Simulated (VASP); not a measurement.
# Zn3RhN (Pm-3m) in VASP: single point with PBEsol

Aim: the single point of Zn3RhN with PBEsol.

All numbers are computed with VASP 6.6.1; they aren't measurements. Logs are shortened: lines on timing, memory, paths and dates and some standing lists are left out, and cuts for length are marked.

### Step 1. The cell of the first run

The structure is cubic, space group Pm-3m (No. 221). Conventional cell: a = 3.985 Å, b = 3.985 Å, c = 3.985 Å, α = 90.00°, β = 90.00°, γ = 90.00°. Within 3.7 Å of N (site symmetry m-3m) lie 12 Zn at 2.82 Å and 8 Rh at 3.45 Å. Rh (site symmetry m-3m) has 6 Zn at 1.99 Å within 2.6 Å. Zn (site symmetry 4/mmm) has 2 Rh at 1.99 Å within 2.6 Å.

### Step 2. Single point, PBEsol

The input, POSCAR:

```
Zn3RhN
1.0
    3.9854920000      0.0000000000      0.0000000000
    0.0000000000      3.9854920000      0.0000000000
    0.0000000000      0.0000000000      3.9854920000
N Rh Zn
1 1 3
Direct
    0.0000000000      0.0000000000      0.0000000000
    0.5000000000      0.5000000000      0.5000000000
    0.0000000000      0.5000000000      0.5000000000
    0.5000000000      0.0000000000      0.5000000000
    0.5000000000      0.5000000000      0.0000000000
```

The input, INCAR.step1:

```
SYSTEM = Zn3RhN
ALGO = Normal
EDIFF = 1E-6
ENCUT = 520
GGA = PS
GGA_COMPAT = .FALSE.
ISIF = 2
ISMEAR = -5
LASPH = .TRUE.
LCHARG = .TRUE.
LMAXMIX = 4
LORBIT = 11
LREAL = .FALSE.
LWAVE = .FALSE.
NBANDS = 36
NEDOS = 2001
NELM = 120
PREC = Accurate
SIGMA = 0.1
```

The input, KPOINTS.step1:

```
k-points
0
G
  7 7 7
  0 0 0
```

The input, INCAR.step2:

```
SYSTEM = Zn3RhN
ALGO = Normal
EDIFF = 1E-6
ENCUT = 520
GGA = PS
GGA_COMPAT = .FALSE.
ICHARG = 11
ISIF = 2
ISMEAR = -5
LASPH = .TRUE.
LCHARG = .FALSE.
LMAXMIX = 4
LORBIT = 10
LREAL = .FALSE.
LWAVE = .FALSE.
NEDOS = 1001
NELM = 120
PREC = Accurate
SIGMA = 0.1
```

The input, KPOINTS.step2:

```
k-points
0
G
  11 11 11
  0 0 0
```

Potentials or basis: VASP PAW PBE potentials, release 64 (N, Rh_pv, Zn).

Command:

```console
$ cat potpaw_PBE.64/N/POTCAR potpaw_PBE.64/Rh_pv/POTCAR potpaw_PBE.64/Zn/POTCAR > POTCAR
$ cp INCAR.step1 INCAR
$ cp KPOINTS.step1 KPOINTS
$ mpirun -np 1 vasp_std > vasp.out
$ cp INCAR.step2 INCAR
$ cp KPOINTS.step2 KPOINTS
$ mpirun -np 1 vasp_std > vasp.out
```

OUTCAR:

```text
SYSTEM = Zn3RhN
   EDIFF = 1E-6
   ENCUT = 520
   GGA = PS
   ICHARG = 11
   ISIF = 2
   ISMEAR = -5
   LASPH = .TRUE.
   LORBIT = 10
   LREAL = .FALSE.
   NELM = 120
   PREC = Accurate

 ion  position               nearest neighbor table
   1  0.000  0.000  0.000-
   2  0.500  0.500  0.500-   3 1.99   4 1.99   5 1.99   5 1.99   4 1.99   3 1.99
   3  0.000  0.500  0.500-   2 1.99   2 1.99   5 2.82   5 2.82   4 2.82   4 2.82   4 2.82   5 2.82
                             5 2.82   4 2.82
   4  0.500  0.000  0.500-   2 1.99   2 1.99   5 2.82   5 2.82   3 2.82   3 2.82   5 2.82   5 2.82
                             3 2.82   3 2.82
   5  0.500  0.500  0.000-   2 1.99   2 1.99   4 2.82   3 2.82   3 2.82   4 2.82   4 2.82   4 2.82
                             3 2.82   3 2.82

  LATTYP: Found a simple cubic cell.
 ALAT       =     3.9854920000

  Lattice vectors:

 A1 = (   3.9854920000,   0.0000000000,   0.0000000000)
 A2 = (   0.0000000000,   3.9854920000,   0.0000000000)
 A3 = (   0.0000000000,   0.0000000000,   3.9854920000)

Analysis of symmetry for initial positions (statically):
=====================================================================
 Subroutine PRICEL returns:
 Original cell was already a primitive cell.

 Routine SETGRP: Setting up the symmetry group for a
 simple cubic supercell.

 Subroutine GETGRP returns: Found 48 space group operations
 (whereof 48 operations were pure point group operations)
 out of a pool of 48 trial point group operations.

The static configuration has the point symmetry O_h .

Analysis of symmetry for dynamics (positions and initial velocities):
=====================================================================
 Subroutine PRICEL returns:
 Original cell was already a primitive cell.

 Routine SETGRP: Setting up the symmetry group for a
 simple cubic supercell.

 Subroutine GETGRP returns: Found 48 space group operations
 (whereof 48 operations were pure point group operations)
 out of a pool of 48 trial point group operations.

The dynamic configuration has the point symmetry O_h .

 Subroutine INISYM returns: Found 48 space group operations
 (whereof 48 operations are pure point group operations),
 and found     1 'primitive' translations

----------------------------------------------------------------------------------------

                                     Primitive cell

  volume of cell :      63.3061

  direct lattice vectors                    reciprocal lattice vectors
[... 107 lines left out ...]
   NUPDOWN=      -1.0000    fix difference up-down
   EMIN   =  10.00;   EMAX   =-10.00  energy-range for DOS
   EFERMI =   0.00;   METHOD = LEGACY
   ISMEAR =    -5;   SIGMA  =   0.10  broadening in eV -4-tet -1-fermi 0-gaus
   EFERMI_NEDOS =   21; number of points for ismear=-14 and -15
   IALGO  =     38    algorithm
   IMIX   =      4    mixing-type and parameters
     AMIX     =   0.40;   BMIX     =  1.00
     AMIX_MAG =   1.60;   BMIX_MAG =  1.00
  volume/ion in A,a.u.               =      12.66        85.44
  Fermi-wavevector in a.u.,A,eV,Ry     =   1.571528  2.969758 33.602329  2.469701
  Thomas-Fermi vector in A             =   2.673099
   LORBIT       =     10    0 simple, 1 ext, 2 COOP (PROOUT), +10 PAW based schemes
   GGA     = PS    functional components
   LHFCALC =     F    Hartree Fock is set to
   AEXX    =    0.0000 exact exchange contribution
   IVDW    =     0    specifies the selected vdW correction
   LEPSILON=     F    determine dielectric tensor
   LRPA    =     F    only Hartree local field effects (RPA)
 non-spin polarized calculation
 Fermi weights with tetrahedron method with Bloechl corrections
  energy-cutoff  :      520.00
  volume of cell :       63.31
 maximum number of plane-waves:      1743
 NGX is ok and might be reduce to    30

 number of electron      56.0000098 magnetization

 Free energy of the ion-electron system (eV)
  ---------------------------------------------------
  ext. energy  EPLUGINS =         0.00000000
  ---------------------------------------------------
  free energy    TOTEN  =        -7.90771647 eV

  energy without entropy =       -7.90771647  energy(sigma->0) =       -7.90771647

 E-fermi :   4.4127     XC(G=0): -12.3199

 val. band max:        4.4727956533   @ k =   0.3636   0.1818   0.0909
 cond. band min:       4.2153594069   @ k =   0.4545   0.4545   0.4545
 fundamental gap:     -0.2574362465
 Fermi energy:         4.4126545764

 k-point     1 :       0.0000    0.0000    0.0000
  band No.  band energies     occupation
      1     -41.8267      2.00000
      2     -41.8267      2.00000
      3     -41.8267      2.00000
      4      -8.4453      2.00000
      5      -4.9646      2.00000
      6      -4.9646      2.00000
[... 853 lines left out ...]
     32       9.8749      0.00000
     33      12.2356      0.00000

 [... further k-points ...]

------------------------ aborting loop because EDIFF is reached ----------------------------------------

  FORCE on cell =-STRESS in cart. coord.  units (eV):
  Direction    XX          YY          ZZ          XY          YZ          ZX
  --------------------------------------------------------------------------------------
  -------------------------------------------------------------------------------------
  Total       34.2915195     34.2915195     34.2915195     -0.0000000     -0.0000000      0.0000000
  in kB      867.8636268    867.8636268    867.8636268     -0.0000000     -0.0000000      0.0000000
  external PRESSURE =     867.8636268 kB  Pullay stress =       0.0000000 kB

 VOLUME and BASIS-vectors are now :
 -----------------------------------------------------------------------------
  energy-cutoff  :      520.00
  volume of cell :       63.31
      direct lattice vectors                 reciprocal lattice vectors
     3.985492000  0.000000000  0.000000000     0.250910051  0.000000000  0.000000000
     0.000000000  3.985492000  0.000000000     0.000000000  0.250910051  0.000000000
     0.000000000  0.000000000  3.985492000     0.000000000  0.000000000  0.250910051

 POSITION                                       TOTAL-FORCE (eV/Angst)
 -----------------------------------------------------------------------------------
      0.00000      0.00000      0.00000         0.000000      0.000000      0.000000
      1.99275      1.99275      1.99275         0.000000      0.000000      0.000000
      0.00000      1.99275      1.99275         0.000000      0.000000      0.000000
      1.99275      0.00000      1.99275         0.000000      0.000000      0.000000
      1.99275      1.99275      0.00000         0.000000      0.000000      0.000000
 -----------------------------------------------------------------------------------
    total drift:                                0.000000      0.000000     -0.000000

  FREE ENERGIE OF THE ION-ELECTRON SYSTEM (eV)
  ---------------------------------------------------
  free  energy   TOTEN  =        -7.9077164708 eV

  energy  without entropy=       -7.9077164708  energy(sigma->0) =       -7.90771647

 total charge

# of ion       s       p       d       tot
------------------------------------------
    1        1.349   1.973   0.000   3.322
    2        0.708   6.399   8.236  15.343
    3        0.748   0.620   9.918  11.286
    4        0.748   0.620   9.918  11.286
    5        0.748   0.620   9.918  11.286
--------------------------------------------------
tot          4.300  10.232  37.991  52.523
```

OUTCAR.step1:

```text
SYSTEM = Zn3RhN
   EDIFF = 1E-6
   ENCUT = 520
   GGA = PS
   ISIF = 2
   ISMEAR = -5
   LASPH = .TRUE.
   LORBIT = 11
   LREAL = .FALSE.
   NELM = 120
   PREC = Accurate
[... 1013 lines left out ...]

  FREE ENERGIE OF THE ION-ELECTRON SYSTEM (eV)
  ---------------------------------------------------
  free  energy   TOTEN  =        -7.9061563719 eV

  energy  without entropy=       -7.9061563719  energy(sigma->0) =       -7.90615637

 total charge

# of ion       s       p       d       tot
------------------------------------------
    1        1.350   1.983   0.000   3.333
    2        0.704   6.397   8.244  15.344
    3        0.746   0.618   9.918  11.281
    4        0.746   0.618   9.918  11.281
    5        0.746   0.618   9.918  11.281
--------------------------------------------------
tot          4.292  10.233  37.996  52.521
```

OSZICAR.step1:

```text
N       E                     dE             d eps       ncg     rms          rms(c)
DAV:   1     0.520524504080E+03    0.52052E+03   -0.29469E+04  1464   0.238E+03
DAV:   2     0.378325540718E+02   -0.48269E+03   -0.46876E+03  1440   0.517E+02
DAV:   3    -0.775917659098E+01   -0.45592E+02   -0.44481E+02  1620   0.156E+02
DAV:   4    -0.917265133723E+01   -0.14135E+01   -0.14124E+01  1552   0.267E+01
DAV:   5    -0.918896347042E+01   -0.16312E-01   -0.16309E-01  1636   0.274E+00    0.289E+01
DAV:   6    -0.859991511894E+01    0.58905E+00   -0.12922E+01  1856   0.509E+01    0.214E+01
DAV:   7    -0.821138249179E+01    0.38853E+00   -0.10229E+01  1772   0.152E+01    0.141E+01
DAV:   8    -0.796571820475E+01    0.24566E+00   -0.27764E+00  1756   0.112E+01    0.294E+00
DAV:   9    -0.790425201483E+01    0.61466E-01   -0.30453E-01  1680   0.703E+00    0.394E-01
DAV:  10    -0.790603293582E+01   -0.17809E-02   -0.28450E-02  1540   0.112E+00    0.162E-01
DAV:  11    -0.790615598829E+01   -0.12305E-03   -0.13648E-03  1540   0.365E-01    0.107E-01
DAV:  12    -0.790616079009E+01   -0.48018E-05   -0.32384E-04  1760   0.307E-01    0.466E-02
DAV:  13    -0.790615998472E+01    0.80537E-06   -0.41822E-05  1600   0.921E-02    0.162E-02
DAV:  14    -0.790615634882E+01    0.36359E-05   -0.53831E-06  1576   0.357E-02    0.748E-03
DAV:  15    -0.790615637186E+01   -0.23044E-07   -0.79721E-07   784   0.103E-02
   1 F= -.79061564E+01 E0= -.79061564E+01  d E =0.000000E+00
```

It took 1.7 min on 1 thread of Intel Xeon (Emerald Rapids), shared host; peak memory 0.24 GiB.

Results:

| Quantity | Value |
| --- | --- |
| Valence electrons inside the program's atomic spheres | N 3.32; Rh 15.34; Zn 11.29 |

Caveat: the PAW data sets were made with another functional, which shifts forces and pressure a little; tetrahedron occupations give inexact forces and stress in metals.
